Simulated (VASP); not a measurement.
Input of a VASP 6.6.1 run:

Contents of INCAR:

```
SYSTEM = CdPbS2
PREC = Accurate
ENCUT = 500
EDIFF = 1E-6
ISMEAR = -1
SIGMA = 0.05
LREAL = .FALSE.
LASPH = .TRUE.
NELM = 120
ALGO = Normal
ISIF = 2
LWAVE = .FALSE.
LCHARG = .FALSE.
GGA = PS
NBANDS = 27
GGA_COMPAT = .FALSE.
```

Contents of KPOINTS:

```
regular mesh
0
G
  3 3 3
  0 0 0
```

File POSCAR:

```
CdPbS2
1.0
    4.0847493028      0.0000000000      0.0000000000
    0.0000000000      4.0847493028      0.0000000000
    0.0000000000      0.0000000000      5.7847564762
Cd Pb S
1 1 2
Direct
    0.9964500000      0.0029400000      0.9969800000
    0.5011800000      0.5038300000      0.5018400000
    0.0060200000      0.9969600000      0.5036300000
    0.4986300000      0.5044400000      0.9946100000
```

Potentials or basis: VASP PAW PBE potentials, release 64 (Cd, Pb_d, S).

The run is started by

```bash
$ cat potpaw_PBE.64/Cd/POTCAR potpaw_PBE.64/Pb_d/POTCAR potpaw_PBE.64/S/POTCAR > POTCAR
$ mpirun -np 1 vasp_std > vasp.out
```

(1) Estimate the largest force.

(2) What does it give for the pressure?

Results:

(1) 0.122 eV/Å.

(2) -3.7 GPa.

Caveat: the k points lie up to 0.51 Å⁻¹ apart; the PAW data sets were made with another functional, which shifts forces and pressure a little.

Run time: the PBEsol single point behind this (4 atoms in its input) took 26 s on one MPI rank of Intel Xeon (Emerald Rapids). The host was shared, so the time is rough.
